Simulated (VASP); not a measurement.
## Zr: single point with PBE

Crystal: Zr.

```
Zr
1.0
     0.00000    2.26334    2.26334
     2.26334    0.00000    2.26334
     2.26334    2.26334    0.00000
Zr
1
Cartesian
  0.0000 0.0000 0.0000
```

```yaml
Program: VASP 6.6.1
Task: single point
Functional: PBE
Potentials_or_basis: VASP PAW PBE potentials, release 64 (Zr_sv)
Cutoff: 500 eV
k_mesh: 6 × 6 × 6
Occupations: gaussian, width 0.1 eV
Spin: no spin polarisation
Dipole_correction: no
Further_INCAR_settings: ALGO = Normal; EDIFF = 1e-06; NBANDS = 12
```

```
Pressure               : 0.0 GPa
Band gap on the k mesh : zero (band 6 reaches 9.90 eV, above the bottom of band 7 at 8.80 eV)
```

Levels at points of the mesh, in eV from the Fermi level:
```csv
k point,band 2,band 3,band 4,band 5,band 6,band 7,band 8,band 9,band 10,band 11
"(0.00, 0.00, 0.00)",-26.15,-26.15,-26.15,-5.49,1.04,1.04,1.04,3.46,3.46,10.56
"(0.50, 0.00, 0.00)",-27.13,-26.28,-26.28,-2.89,0.86,0.86,1.19,5.25,5.25,9.64
"(0.50, 0.50, 0.00)",-27.06,-26.50,-26.50,-2.91,-2.13,3.07,5.26,5.76,5.76,9.89
```

Run time: 6.1 s on 1 thread of AMD EPYC 7R43 64-Core Processor (Zen 3), on a shared host, peak memory 0.09 GiB.

Caveat: the k points lie up to 0.40 Å⁻¹ apart.
